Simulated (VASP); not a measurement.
# YSi2 (P1) in VASP: notebook

Runs on YSi2. Level: LDA. Tasks: single point.

Program: VASP 6.6.1. These are calculated values, not measurements. Logs are shortened: lines on timing, memory, paths and dates and some standing lists are left out, and cuts for length are marked.

**1. The cell of the first run**

The typed cell holds 3 atoms: a = 3.844 Å, b = 3.844 Å, c = 4.133 Å, α = 90.00°, β = 90.00°, γ = 120.00°.

**2. Single point, LDA**

File INCAR:

```
ALGO = Normal ; EDIFF = 1E-6
ENCUT = 520 ; ISIF = 2
ISMEAR = 1 ; LASPH = T
LCHARG = F ; LREAL = F
LWAVE = F ; NBANDS = 16
NELM = 80 ; PREC = Accurate
SIGMA = 0.1
```

File KPOINTS:

```
k-points
0
Gamma
  6 6 5
```

File POSCAR:

```
YSi2
1.0
    3.8435726091      0.0000000000      0.0000000000
   -1.9217863045      3.3286337125      0.0000000000
    0.0000000000      0.0000000000      4.1330884679
Y Si
1 2
Direct
    0.9952300000      0.9995800000      0.9999400000
    0.3346200000      0.6846300000      0.5158100000
    0.6585000000      0.3270400000      0.4952000000
```

Potentials or basis: VASP PAW LDA potentials, release 64 (Y_sv, Si).

The run is started by

```
cat potpaw_LDA.64/Y_sv/POTCAR potpaw_LDA.64/Si/POTCAR > POTCAR
mpirun -np 1 vasp_std > vasp.out
```

OUTCAR:

```text
EDIFF = 1E-6
   ENCUT = 520
   ISIF = 2
   ISMEAR = 1
   LASPH = T
   LREAL = F
   NELM = 80
   PREC = Accurate

 ion  position               nearest neighbor table
   1  0.995  1.000  1.000-   2 2.96   2 2.97   3 3.01   3 3.01   3 3.03   2 3.03   3 3.04   3 3.04
                             2 3.05   3 3.06   2 3.06   2 3.12
   2  0.335  0.685  0.516-   3 2.14   3 2.25   3 2.27   1 2.96   1 2.97   1 3.03   1 3.05   1 3.06
                             1 3.12
   3  0.658  0.327  0.495-   2 2.14   2 2.25   2 2.27   1 3.01   1 3.01   1 3.03   1 3.04   1 3.04
                             1 3.06

  LATTYP: Found a hexagonal cell.
 ALAT       =     3.8435726091
 C/A-ratio  =     1.0753246753

  Lattice vectors:

 A1 = (   3.8435726091,   0.0000000000,   0.0000000000)
 A2 = (  -1.9217863045,   3.3286337125,   0.0000000000)
 A3 = (   0.0000000000,   0.0000000000,   4.1330884679)

Analysis of symmetry for initial positions (statically):
=====================================================================
 Subroutine PRICEL returns:
 Original cell was already a primitive cell.

 Routine SETGRP: Setting up the symmetry group for a
 hexagonal supercell.

 Subroutine GETGRP returns: Found  1 space group operations
 (whereof  1 operations were pure point group operations)
 out of a pool of 24 trial point group operations.

The static configuration has the point symmetry C_1 .

Analysis of symmetry for dynamics (positions and initial velocities):
=====================================================================
 Subroutine PRICEL returns:
 Original cell was already a primitive cell.

 Routine SETGRP: Setting up the symmetry group for a
 hexagonal supercell.

 Subroutine GETGRP returns: Found  1 space group operations
 (whereof  1 operations were pure point group operations)
 out of a pool of 24 trial point group operations.

The dynamic configuration has the point symmetry C_1 .

 Subroutine INISYM returns: Found  1 space group operations
 (whereof  1 operations are pure point group operations),
 and found     1 'primitive' translations

----------------------------------------------------------------------------------------

                                     Primitive cell

  volume of cell :      52.8781

  direct lattice vectors                    reciprocal lattice vectors
     3.843572609  0.000000000  0.000000000     0.260174609  0.150211782  0.000000000
    -1.921786305  3.328633712  0.000000000     0.000000000  0.300423563  0.000000000
     0.000000000  0.000000000  4.133088468     0.000000000  0.000000000  0.241949817

  length of vectors
     3.843572609  3.843574507  4.133088468     0.300423711  0.300423563  0.241949817

  position of ions in fractional coordinates (direct lattice)
     0.995230000  0.999580000  0.999940000
     0.334620000  0.684630000  0.515810000
     0.658500000  0.327040000  0.495200000

  ion indices of the primitive-cell ions
   primitive index   ion index
                 1           1
                 2           2
                 3           3

----------------------------------------------------------------------------------------

 KPOINTS: k-points

Automatic generation of k-mesh.
 Grid dimensions read from file:
 generate k-points for:    6    6    5

 Generating k-lattice:

  Cartesian coordinates                     Fractional coordinates (reciprocal lattice)
     0.043362435  0.025035297  0.000000000     0.166666667  0.000000000  0.000000000
     0.000000000  0.050070594  0.000000000     0.000000000  0.166666667  0.000000000
     0.000000000  0.000000000  0.048389963     0.000000000  0.000000000  0.200000000

  Length of vectors
     0.050070619  0.050070594  0.048389963

  Shift w.r.t. Gamma in fractional coordinates (k-lattice)
     0.000000000  0.000000000  0.000000000

 Subroutine IBZKPT returns following result:
 ===========================================

 Found     92 irreducible k-points:

 Following reciprocal coordinates:
            Coordinates               Weight
  0.000000  0.000000  0.000000      1.000000
  0.166667 -0.000000  0.000000      2.000000
  0.000000  0.166667  0.000000      2.000000
 -0.166667  0.166667  0.000000      2.000000
  0.333333 -0.000000  0.000000      2.000000
  0.000000  0.333333  0.000000      2.000000
[... 16 lines left out ...]
  0.000000  0.166667  0.200000      2.000000
 -0.166667  0.166667  0.200000      2.000000
 [... further k-points ...]
   k-points           NKPTS =     92   k-points in BZ     NKDIM =     92   number of bands    NBANDS=     16
   number of dos      NEDOS =    301   number of ions     NIONS =      3
   total plane-waves  NPLWV =  28800
   dimension x,y,z NGX =    30 NGY =   30 NGZ =   32
   dimension x,y,z NGXF=    60 NGYF=   60 NGZF=   64
   ions per type =               1   2
   NGX,Y,Z   is equivalent  to a cutoff of  12.98, 12.98, 12.87 a.u.
   NGXF,Y,Z  is equivalent  to a cutoff of  25.95, 25.95, 25.74 a.u.
 SYSTEM =  unknown system
   PREC   = accura    normal or accurate (medium, high low for compatibility)
   ISTART =      0    job   : 0-new  1-cont  2-samecut
   ICHARG =      2    charge: 1-file 2-atom 10-const
   ISPIN  =      1    spin polarized calculation?
   LNONCOLLINEAR =      F non collinear calculations
   LSORBIT =      F    spin-orbit coupling
   LASPH  =      T    aspherical Exc in radial PAW
   ENCUT  =  520.0 eV  38.22 Ry    6.18 a.u.   7.15  7.15  7.68*2*pi/ulx,y,z
   NELM   =     80;   NELMIN=  2; NELMDL= -5     # of ELM steps
   EDIFF  = 0.1E-05   stopping-criterion for ELM
   LREAL  =      F    real-space projection
   EDIFFG = 0.1E-04   stopping-criterion for IOM
   NSW    =      0    number of steps for IOM
   IBRION =     -1    ionic relax: 0-MD 1-quasi-New 2-CG
   NFREE  =      0    steps in history (QN), initial steepest desc. (CG)
   ISIF   =      2    stress and relaxation
   ISYM   =      2    0-nonsym 1-usesym 2-fastsym
   POTIM  = 0.5000    time-step for ionic-motion
   TEBEG  =    0.0;   TEEND  =   0.0 temperature during run
   PSTRESS=    0.0 pullay stress
   NELECT =      19.0000    total number of electrons
   NUPDOWN=      -1.0000    fix difference up-down
   EMIN   =  10.00;   EMAX   =-10.00  energy-range for DOS
   EFERMI =   0.00;   METHOD = LEGACY
   ISMEAR =     1;   SIGMA  =   0.10  broadening in eV -4-tet -1-fermi 0-gaus
   EFERMI_NEDOS =   21; number of points for ismear=-14 and -15
   IALGO  =     38    algorithm
   IMIX   =      4    mixing-type and parameters
     AMIX     =   0.40;   BMIX     =  1.00
     AMIX_MAG =   1.60;   BMIX_MAG =  1.00
  volume/ion in A,a.u.               =      17.63       118.95
  Fermi-wavevector in a.u.,A,eV,Ry     =   1.163860  2.199377 18.430047  1.354570
  Thomas-Fermi vector in A             =   2.300405
   LORBIT       =      0    0 simple, 1 ext, 2 COOP (PROOUT), +10 PAW based schemes
   GGA     = CA    functional components
   LHFCALC =     F    Hartree Fock is set to
   AEXX    =    0.0000 exact exchange contribution
   IVDW    =     0    specifies the selected vdW correction
   LEPSILON=     F    determine dielectric tensor
   LRPA    =     F    only Hartree local field effects (RPA)
 non-spin polarized calculation
 Methfessel and Paxton  Order N= 1 SIGMA  =   0.10
  energy-cutoff  :      520.00
  volume of cell :       52.88
 maximum number of plane-waves:      1443
 NGX is ok and might be reduce to    30
   NGX = 15   NGY = 15   NGZ = 15

 number of electron      19.0000000 magnetization

 Free energy of the ion-electron system (eV)
  ---------------------------------------------------
  ext. energy  EPLUGINS =         0.00000000
  ---------------------------------------------------
  free energy    TOTEN  =       -20.51959403 eV

  energy without entropy =      -20.51890961  energy(sigma->0) =      -20.51936589

 E-fermi :   7.9332     XC(G=0): -11.0373

 val. band max:        7.9317228804   @ k =   0.5000   0.1667  -0.2000
 cond. band min:       7.9360982763   @ k =  -0.3333   0.5000  -0.2000
 fundamental gap:      0.0043753959
 Fermi energy:         7.9331576994

 k-point     1 :       0.0000    0.0000    0.0000
  band No.  band energies     occupation
      1     -34.5458      2.00000
      2     -14.7961      2.00000
      3     -14.6177      2.00000
      4     -14.6046      2.00000
      5      -5.0856      2.00000
      6       4.2139      2.00000
[... 8 lines left out ...]
     15      11.0447      0.00000
     16      11.2037      0.00000

 k-point     2 :       0.1667   -0.0000    0.0000
  band No.  band energies     occupation
      1     -34.5405      2.00000
      2     -14.7832      2.00000
      3     -14.6921      2.00000
      4     -14.6246      2.00000
      5      -4.6984      2.00000
      6       2.7882      2.00000
[... 8 lines left out ...]
     15      10.9588      0.00000
     16      11.9422      0.00000

 k-point     3 :       0.0000    0.1667    0.0000
  band No.  band energies     occupation
      1     -34.5405      2.00000
      2     -14.7834      2.00000
      3     -14.6813      2.00000
      4     -14.6343      2.00000
      5      -4.6973      2.00000
      6       2.5954      2.00000
[... 8 lines left out ...]
     15      10.8865      0.00000
     16      11.9765      0.00000

 k-point     4 :      -0.1667    0.1667    0.0000
  band No.  band energies     occupation
      1     -34.5405      2.00000
      2     -14.7831      2.00000
      3     -14.6934      2.00000
      4     -14.6235      2.00000
      5      -4.6988      2.00000
      6       2.8304      2.00000
[... 8 lines left out ...]
     15      10.9794      0.00000
     16      11.9371      0.00000
[... 324 lines left out ...]
 k-point    22 :       0.1667   -0.0000    0.2000
  band No.  band energies     occupation
      1     -34.5388      2.00000
      2     -14.8400      2.00000
      3     -14.6850      2.00000
      4     -14.6204      2.00000
      5      -4.4487      2.00000
      6       2.8834      2.00000
[... 8 lines left out ...]
     15      11.0703      0.00000
     16      11.9132      0.00000

 k-point    23 :       0.0000    0.1667    0.2000
  band No.  band energies     occupation
      1     -34.5388      2.00000
      2     -14.8404      2.00000
      3     -14.6744      2.00000
      4     -14.6299      2.00000
      5      -4.4421      2.00000
      6       2.6561      2.00000
[... 8 lines left out ...]
     15      11.1154      0.00000
     16      11.8396      0.00000

 k-point    24 :      -0.1667    0.1667    0.2000
  band No.  band energies     occupation
      1     -34.5388      2.00000
      2     -14.8400      2.00000
      3     -14.6862      2.00000
      4     -14.6193      2.00000
      5      -4.4496      2.00000
      6       2.9206      2.00000
[... 8 lines left out ...]
     15      11.0574      0.00000
     16      11.9332      0.00000

 [... further k-points ...]

------------------------ aborting loop because EDIFF is reached ----------------------------------------

  FORCE on cell =-STRESS in cart. coord.  units (eV):
  Direction    XX          YY          ZZ          XY          YZ          ZX
  --------------------------------------------------------------------------------------
  -------------------------------------------------------------------------------------
  Total        2.3878889      4.9886751     -1.1896073      0.1308632     -0.0277075     -0.0087528
  in kB       72.3517265    151.1541260    -36.0444513      3.9650845     -0.8395233     -0.2652061
  external PRESSURE =      62.4871337 kB  Pullay stress =       0.0000000 kB

 VOLUME and BASIS-vectors are now :
 -----------------------------------------------------------------------------
  energy-cutoff  :      520.00
  volume of cell :       52.88
      direct lattice vectors                 reciprocal lattice vectors
     3.843572609  0.000000000  0.000000000     0.260174609  0.150211782  0.000000000
    -1.921786305  3.328633712  0.000000000     0.000000000  0.300423563  0.000000000
     0.000000000  0.000000000  4.133088468     0.000000000  0.000000000  0.241949817

 POSITION                                       TOTAL-FORCE (eV/Angst)
 -----------------------------------------------------------------------------------
      1.90426      3.32724      4.13284        -0.031724      0.077972      0.226550
     -0.02958      2.27888      2.13189         0.140495     -1.382950     -0.077624
      1.90249      1.08860      2.04671        -0.108771      1.304978     -0.148926
 -----------------------------------------------------------------------------------
    total drift:                                0.000011     -0.000014     -0.000148

  FREE ENERGIE OF THE ION-ELECTRON SYSTEM (eV)
  ---------------------------------------------------
  free  energy   TOTEN  =       -20.5195940325 eV

  energy  without entropy=      -20.5189096081  energy(sigma->0) =      -20.51936589
```

Run time: 91 s. Hardware: 1 thread of Intel Xeon 8259CL, shared host; peak memory 0.22 GiB.

What came out:

```yaml
Free_energy: -20.5196 eV
Pressure: 6.2 GPa
Largest_force: 1.392 eV/Å
Band_gap_on_the_k_mesh: zero (an odd number of electrons rules out a gap without spin polarisation)
```

Forces on the atoms (eV/Å):
```
Y   -0.032  0.078  0.227
Si   0.140 -1.383 -0.078
Si  -0.109  1.305 -0.149
```

Stress tensor (GPa, compression positive):
```
 7.24  0.40 -0.03
 0.40 15.12 -0.08
-0.03 -0.08 -3.60
```

Caveat: the cell stands under pressure; forces of over 1 eV/Å act on the atoms, so gaps and moduli don't describe the material at rest.

**3. Single point, LDA**

This run uses another cell than the first one, of 17.80 Å³/atom.

File INCAR:

```
  PREC = Accurate
  ENCUT = 520
  EDIFF = 1E-7
  ISMEAR = 1
  SIGMA = 0.1
  LREAL = False
  LASPH = True
  NELM = 60
  ALGO = Normal
  ISIF = 2
  LWAVE = False
  LCHARG = False
  GGA = CA
  NBANDS = 16
```

File KPOINTS:

```
Automatic mesh
0
Gamma
  6 6 5
```

File POSCAR:

```
YSi2
1.0
    3.8564060018      0.0000000000      0.0000000000
   -1.9282030009      3.3397477640      0.0000000000
    0.0000000000      0.0000000000      4.1468885318
Y Si
1 2
Direct
    0.9952300000      0.9995800000      0.9999400000
    0.3346200000      0.6846300000      0.5158100000
    0.6585000000      0.3270400000      0.4952000000
```

Potentials or basis: VASP PAW LDA potentials, release 64 (Y_sv, Si).

The run is started by

```
cat potpaw_LDA.64/Y_sv/POTCAR potpaw_LDA.64/Si/POTCAR > POTCAR
mpirun -np 1 vasp_std > vasp.out
```

Run time: 2.1 min. Hardware: 1 thread of Intel Xeon 8259CL, shared host; peak memory 0.22 GiB.

It converged, with:

```yaml
Free_energy: -20.5382 eV
Pressure: 4.9 GPa
Largest_force: 1.350 eV/Å
Band_gap_on_the_k_mesh: zero (an odd number of electrons rules out a gap without spin polarisation)
```

Forces in eV/Å, atoms in the order of the input:
```
Y   -0.031  0.075  0.220
Si   0.137 -1.341 -0.074
Si  -0.107  1.266 -0.145
```

Stress tensor (GPa, compression positive):
```
 5.84  0.38 -0.03
 0.38 13.45 -0.07
-0.03 -0.07 -4.45
```

Levels at points of the mesh, in eV from the Fermi level:
| k point | band 6 | band 7 | band 8 | band 9 | band 10 | band 11 | band 12 | band 13 |
| --- | --- | --- | --- | --- | --- | --- | --- | --- |
| (0.00, 0.00, 0.00) | -3.70 | -3.24 | -3.23 | -2.11 | -0.16 | 0.78 | 1.35 | 2.25 |
| (0.50, 0.00, 0.00) | -9.14 | -4.27 | -3.49 | -2.83 | 0.34 | 1.11 | 2.01 | 2.69 |
| (0.00, 0.50, 0.00) | -9.54 | -4.10 | -3.29 | -2.70 | -0.05 | 1.05 | 1.90 | 2.79 |
| (0.50, 0.50, 0.00) | -9.08 | -4.30 | -3.52 | -2.84 | 0.40 | 1.11 | 2.04 | 2.67 |

Caveat: the cell stands under pressure; forces of over 1 eV/Å act on the atoms, so gaps and moduli don't describe the material at rest.
